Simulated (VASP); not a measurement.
Runs of VASP 6.6.1 on PbO. The structure is cubic, space group F-43m (No. 216). Conventional cell: a = 5.598 Å, b = 5.598 Å, c = 5.598 Å, α = 90.00°, β = 90.00°, γ = 90.00°. Pb (site symmetry -43m) has 4 O at 2.42 Å within 3.2 Å. Within 3.2 Å of O (site symmetry -43m) lie 4 Pb at 2.42 Å. 

```csv
task,level,potentials or basis,k mesh,cutoff (eV),GW scheme,GW iterations,cutoff of the response function,frequency points,empty bands,gap on the mesh (eV),pressure (GPa)
single point,PBE,"VASP PAW PBE potentials, release 64 (Pb_d, O)",8 × 8 × 8,600,-,-,-,-,-,0.43,2.3
single point,PBE,"VASP PAW PBE potentials, release 64 (Pb_d, O)",2 × 2 × 2,600,-,-,-,-,-,0.66,3.5
single point,LDA,"VASP PAW LDA potentials, release 64 (Pb_d, O)",4 × 4 × 4,600,-,-,-,-,-,(a),-3.1
single point,r2SCAN,"VASP PAW PBE potentials, release 64 (Pb_d, O)",4 × 4 × 4,660,-,-,-,-,-,(b),(c)
```

Alike in all rows: no spin polarisation; cell a = 3.958 Å, angles 60.0°, 2 atoms; smearing gaussian 0.01 eV.

Estimate the missing entries.

(a) 0.33; (b) 0.61; (c) 0.3.

Caveats: some runs use coarse meshes; spin-orbit coupling is left out, which moves the levels of the heavy elements; the PAW data sets were made with another functional, which shifts forces and pressure a little (some runs).

A k mesh can miss the band edges, and the runs leave out spin-orbit coupling on Pb.

Wall times with 2 atoms in the input: LDA single point, 11 s; PBE single point (2 runs), 13 to 30 s each; r2SCAN single point, 67 s. They ran on one MPI rank of Intel Xeon Platinum 8375C (Ice Lake). Launch command: `mpirun -np 1 vasp_std > vasp.out`. This isn't a like-for-like benchmark. The hosts were shared with other jobs.
